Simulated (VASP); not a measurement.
# SiGe3Pt (P-6m2) in VASP: notebook, part 2 of 2

VASP 6.6.1. The steps go on from the part before.

### Step 3. Single point, PBE

This run uses another cell than the first one, of 22.17 Å³/atom.

INCAR reads:

```
PREC = Accurate
ENCUT = 500
EDIFF = 1E-6
ISMEAR = 0
SIGMA = 0.2
LREAL = F
LASPH = T
NELM = 120
ALGO = Normal
ISIF = 2
LWAVE = F
LCHARG = F
GGA = PE
NBANDS = 36
GGA_COMPAT = F
```

KPOINTS reads:

```
regular mesh
0
Gamma
  5 5 3
```

POSCAR reads:

```
SiGe3Pt
1.0
    3.9489462459      0.0000000000      0.0000000000
   -1.9744731229      3.4198877671      0.0000000000
    0.0000000000      0.0000000000      8.2082707334
Si Ge Pt
1 3 1
Direct
    0.0000000000      0.0000000000      0.5000000000
    0.6666666667      0.3333333333      0.5000000000
    0.6666666667      0.3333333333      0.8372409535
    0.6666666667      0.3333333333      0.1627590465
    0.0000000000      0.0000000000      0.0000000000
```

Potentials or basis: VASP PAW PBE potentials, release 64 (Si, Ge_d, Pt).

Command:

```sh
$ cat potpaw_PBE.64/Si/POTCAR potpaw_PBE.64/Ge_d/POTCAR potpaw_PBE.64/Pt/POTCAR > POTCAR
$ mpirun -np 1 vasp_std > vasp.out
```

OUTCAR:

```text
PREC = Accurate
   ENCUT = 500
   EDIFF = 1E-6
   ISMEAR = 0
   LREAL = F
   LASPH = T
   NELM = 120
   ISIF = 2
   GGA = PE

 ion  position               nearest neighbor table
   1  0.000  0.000  0.500-   2 2.28   2 2.28   2 2.28
   2  0.667  0.333  0.500-   1 2.28   1 2.28   1 2.28   4 2.77   3 2.77
   3  0.667  0.333  0.837-   5 2.64   5 2.64   5 2.64   4 2.67   2 2.77
   4  0.667  0.333  0.163-   5 2.64   5 2.64   5 2.64   3 2.67   2 2.77
   5  0.000  0.000  0.000-   3 2.64   4 2.64   3 2.64   4 2.64   3 2.64   4 2.64

  LATTYP: Found a hexagonal cell.
 ALAT       =     3.9489462459
 C/A-ratio  =     2.0785977378

  Lattice vectors:

 A1 = (   3.9489462459,   0.0000000000,   0.0000000000)
 A2 = (  -1.9744731229,   3.4198877671,   0.0000000000)
 A3 = (   0.0000000000,   0.0000000000,   8.2082707334)

Analysis of symmetry for initial positions (statically):
=====================================================================
 Subroutine PRICEL returns:
 Original cell was already a primitive cell.

 Routine SETGRP: Setting up the symmetry group for a
 hexagonal supercell.

 Subroutine GETGRP returns: Found 12 space group operations
 (whereof 12 operations were pure point group operations)
 out of a pool of 24 trial point group operations.

The static configuration has the point symmetry D_3h.

Analysis of symmetry for dynamics (positions and initial velocities):
=====================================================================
 Subroutine PRICEL returns:
 Original cell was already a primitive cell.

 Routine SETGRP: Setting up the symmetry group for a
 hexagonal supercell.

 Subroutine GETGRP returns: Found 12 space group operations
 (whereof 12 operations were pure point group operations)
 out of a pool of 24 trial point group operations.

The dynamic configuration has the point symmetry D_3h.

 Subroutine INISYM returns: Found 12 space group operations
 (whereof 12 operations are pure point group operations),
 and found     1 'primitive' translations

----------------------------------------------------------------------------------------

                                     Primitive cell

  volume of cell :     110.8523

  direct lattice vectors                    reciprocal lattice vectors
     3.948946246  0.000000000  0.000000000     0.253232113  0.146203628  0.000000000
    -1.974473123  3.419887767  0.000000000     0.000000000  0.292407257  0.000000000
     0.000000000  0.000000000  8.208270733     0.000000000  0.000000000  0.121828340

  length of vectors
     3.948946246  3.948946246  8.208270733     0.292407257  0.292407257  0.121828340

  position of ions in fractional coordinates (direct lattice)
     0.000000000  0.000000000  0.500000000
     0.666666667  0.333333333  0.500000000
     0.666666667  0.333333333  0.837240954
     0.666666667  0.333333333  0.162759046
     0.000000000  0.000000000  0.000000000

  ion indices of the primitive-cell ions
   primitive index   ion index
                 1           1
[... 25 lines left out ...]

 Subroutine IBZKPT returns following result:
 ===========================================

 Found     10 irreducible k-points:

 Following reciprocal coordinates:
            Coordinates               Weight
  0.000000  0.000000  0.000000      1.000000
  0.200000 -0.000000  0.000000      6.000000
  0.400000  0.000000  0.000000      6.000000
  0.200000  0.200000  0.000000      6.000000
  0.400000  0.200000  0.000000      6.000000
  0.000000  0.000000  0.333333      2.000000
  0.200000 -0.000000  0.333333     12.000000
  0.400000  0.000000  0.333333     12.000000
  0.200000  0.200000  0.333333     12.000000
  0.400000  0.200000  0.333333     12.000000
   k-points           NKPTS =     10   k-points in BZ     NKDIM =     10   number of bands    NBANDS=     36
   number of dos      NEDOS =    301   number of ions     NIONS =      5
   total plane-waves  NPLWV =  54000
   dimension x,y,z NGX =    30 NGY =   30 NGZ =   60
   dimension x,y,z NGXF=    60 NGYF=   60 NGZF=  120
   ions per type =               1   3   1
   NGX,Y,Z   is equivalent  to a cutoff of  12.63, 12.63, 12.15 a.u.
   NGXF,Y,Z  is equivalent  to a cutoff of  25.26, 25.26, 24.30 a.u.
 SYSTEM =  unknown system
   PREC   = accura    normal or accurate (medium, high low for compatibility)
   ISTART =      0    job   : 0-new  1-cont  2-samecut
   ICHARG =      2    charge: 1-file 2-atom 10-const
   ISPIN  =      1    spin polarized calculation?
   LNONCOLLINEAR =      F non collinear calculations
   LSORBIT =      F    spin-orbit coupling
   LASPH  =      T    aspherical Exc in radial PAW
   ENCUT  =  500.0 eV  36.75 Ry    6.06 a.u.   7.20  7.20 14.97*2*pi/ulx,y,z
   NELM   =    120;   NELMIN=  2; NELMDL= -5     # of ELM steps
   EDIFF  = 0.1E-05   stopping-criterion for ELM
   LREAL  =      F    real-space projection
   EDIFFG = 0.1E-04   stopping-criterion for IOM
   NSW    =      0    number of steps for IOM
   IBRION =     -1    ionic relax: 0-MD 1-quasi-New 2-CG
   NFREE  =      0    steps in history (QN), initial steepest desc. (CG)
   ISIF   =      2    stress and relaxation
   ISYM   =      2    0-nonsym 1-usesym 2-fastsym
   POTIM  = 0.5000    time-step for ionic-motion
   TEBEG  =    0.0;   TEEND  =   0.0 temperature during run
   PSTRESS=    0.0 pullay stress
   NELECT =      56.0000    total number of electrons
   NUPDOWN=      -1.0000    fix difference up-down
   EMIN   =  10.00;   EMAX   =-10.00  energy-range for DOS
   EFERMI =   0.00;   METHOD = LEGACY
   ISMEAR =     0;   SIGMA  =   0.20  broadening in eV -4-tet -1-fermi 0-gaus
   EFERMI_NEDOS =   21; number of points for ismear=-14 and -15
   IALGO  =     38    algorithm
   IMIX   =      4    mixing-type and parameters
     AMIX     =   0.40;   BMIX     =  1.00
     AMIX_MAG =   1.60;   BMIX_MAG =  1.00
  volume/ion in A,a.u.               =      22.17       149.61
  Fermi-wavevector in a.u.,A,eV,Ry     =   1.303835  2.463891 23.129705  1.699985
  Thomas-Fermi vector in A             =   2.434811
   LORBIT       =      0    0 simple, 1 ext, 2 COOP (PROOUT), +10 PAW based schemes
   GGA     = PE    functional components
   LHFCALC =     F    Hartree Fock is set to
   AEXX    =    0.0000 exact exchange contribution
   IVDW    =     0    specifies the selected vdW correction
   LEPSILON=     F    determine dielectric tensor
   LRPA    =     F    only Hartree local field effects (RPA)
 non-spin polarized calculation
 Gauss-broadening in eV      SIGMA  =   0.20
  energy-cutoff  :      500.00
  volume of cell :      110.85
 maximum number of plane-waves:      2828
 NGX is ok and might be reduce to    30

 number of electron      56.0000027 magnetization

 Free energy of the ion-electron system (eV)
  ---------------------------------------------------
  ext. energy  EPLUGINS =         0.00000000
  ---------------------------------------------------
  free energy    TOTEN  =       -23.78788755 eV

  energy without entropy =      -23.75729613  energy(sigma->0) =      -23.77259184

 E-fermi :   5.3236     XC(G=0): -10.0879

 val. band max:        5.1755444488   @ k =   0.2000   0.2000   0.3333
 cond. band min:       5.5809332388   @ k =   0.4000   0.0000   0.3333
 fundamental gap:      0.4053887900
 Fermi energy:         5.3236011080

 k-point     1 :       0.0000    0.0000    0.0000
  band No.  band energies     occupation
      1     -19.7323      2.00000
      2     -19.7202      2.00000
      3     -19.7202      2.00000
      4     -19.6811      2.00000
      5     -19.6811      2.00000
      6     -19.3100      2.00000
[... 379 lines left out ...]
     35      11.4207      0.00000
     36      11.7560      0.00000

------------------------ aborting loop because EDIFF is reached ----------------------------------------

  FORCE on cell =-STRESS in cart. coord.  units (eV):
  Direction    XX          YY          ZZ          XY          YZ          ZX
  --------------------------------------------------------------------------------------
  -------------------------------------------------------------------------------------
  Total       -0.1673556     -0.1673556      0.0604410     -0.0000000      0.0000000      0.0000000
  in kB       -2.4188334     -2.4188334      0.8735693     -0.0000000      0.0000000      0.0000000
  external PRESSURE =      -1.3213659 kB  Pullay stress =       0.0000000 kB

 VOLUME and BASIS-vectors are now :
 -----------------------------------------------------------------------------
  energy-cutoff  :      500.00
  volume of cell :      110.85
      direct lattice vectors                 reciprocal lattice vectors
     3.948946246  0.000000000  0.000000000     0.253232113  0.146203628  0.000000000
    -1.974473123  3.419887767  0.000000000     0.000000000  0.292407257  0.000000000
     0.000000000  0.000000000  8.208270733     0.000000000  0.000000000  0.121828340

 POSITION                                       TOTAL-FORCE (eV/Angst)
 -----------------------------------------------------------------------------------
      0.00000      0.00000      4.10414        -0.000000      0.000000      0.000000
      1.97447      1.13996      4.10414        -0.000000      0.000000      0.000000
      1.97447      1.13996      6.87230         0.000000     -0.000000      0.010790
      1.97447      1.13996      1.33597         0.000000     -0.000000     -0.010790
      0.00000      0.00000      0.00000         0.000000      0.000000      0.000000
 -----------------------------------------------------------------------------------
    total drift:                               -0.000003      0.000002      0.000000

  FREE ENERGIE OF THE ION-ELECTRON SYSTEM (eV)
  ---------------------------------------------------
  free  energy   TOTEN  =       -23.7878875517 eV

  energy  without entropy=      -23.7572961314  energy(sigma->0) =      -23.77259184
```

OSZICAR:

```text
N       E                     dE             d eps       ncg     rms          rms(c)
DAV:   1     0.535625669473E+03    0.53563E+03   -0.25872E+04   848   0.356E+03
DAV:   2     0.701380941804E+02   -0.46549E+03   -0.45067E+03   720   0.845E+02
DAV:   3    -0.185689955055E+02   -0.88707E+02   -0.86880E+02   804   0.201E+02
DAV:   4    -0.242292678630E+02   -0.56603E+01   -0.56082E+01   860   0.576E+01
DAV:   5    -0.243566203579E+02   -0.12735E+00   -0.12727E+00   832   0.941E+00    0.819E+00
DAV:   6    -0.241272385938E+02    0.22938E+00   -0.58201E+00   876   0.952E+00    0.544E+00
DAV:   7    -0.238264054157E+02    0.30083E+00   -0.13710E+00   864   0.677E+00    0.274E+00
DAV:   8    -0.237973942069E+02    0.29011E-01   -0.18239E-01   852   0.245E+00    0.744E-01
DAV:   9    -0.237872918863E+02    0.10102E-01   -0.69804E-02   868   0.155E+00    0.206E-01
DAV:  10    -0.237877196332E+02   -0.42775E-03   -0.61324E-03   804   0.564E-01    0.647E-02
DAV:  11    -0.237878416282E+02   -0.12199E-03   -0.70672E-04   856   0.192E-01    0.298E-02
DAV:  12    -0.237878693191E+02   -0.27691E-04   -0.87972E-05   808   0.652E-02    0.145E-02
DAV:  13    -0.237878869155E+02   -0.17596E-04   -0.35018E-05   772   0.252E-02    0.454E-03
DAV:  14    -0.237878875517E+02   -0.63619E-06   -0.42810E-06   720   0.157E-02
   1 F= -.23787888E+02 E0= -.23772592E+02  d E =-.305914E-01
```

stdout:

```text
POSCAR found type information on POSCAR SiGePt
 POSCAR found :  3 types and       5 ions
 scaLAPACK will be used
 LDA part: xc-table for (Slater+PW92), standard interpolation
 POSCAR, INCAR and KPOINTS ok, starting setup
 FFT: planning ... GRIDC
 FFT: planning ... GRID_SOFT
 FFT: planning ... GRID
 WAVECAR not read
 entering main loop
```

It took 74 s on 1 thread of Intel Xeon 8481C, shared host; peak memory 0.23 GiB.

Results:

* Free energy: -23.7879 eV
* Pressure: -0.1 GPa
* Largest force: 0.011 eV/Å
* Band gap on the k mesh: zero (bands 28 and 29 overlap by 1.88 eV)

Forces on the atoms (eV/Å):
```
Si   0.000  0.000  0.000
Ge   0.000  0.000  0.000
Ge   0.000  0.000  0.011
Ge   0.000  0.000 -0.011
Pt   0.000  0.000  0.000
```

Caveat: the k points lie up to 0.37 Å⁻¹ apart, too coarse for converged energies and pressures of a metal; spin-orbit coupling is left out, which moves the levels of the heavy elements.

The gap in the log of VASP goes by the Fermi energy; the results here count the filled bands.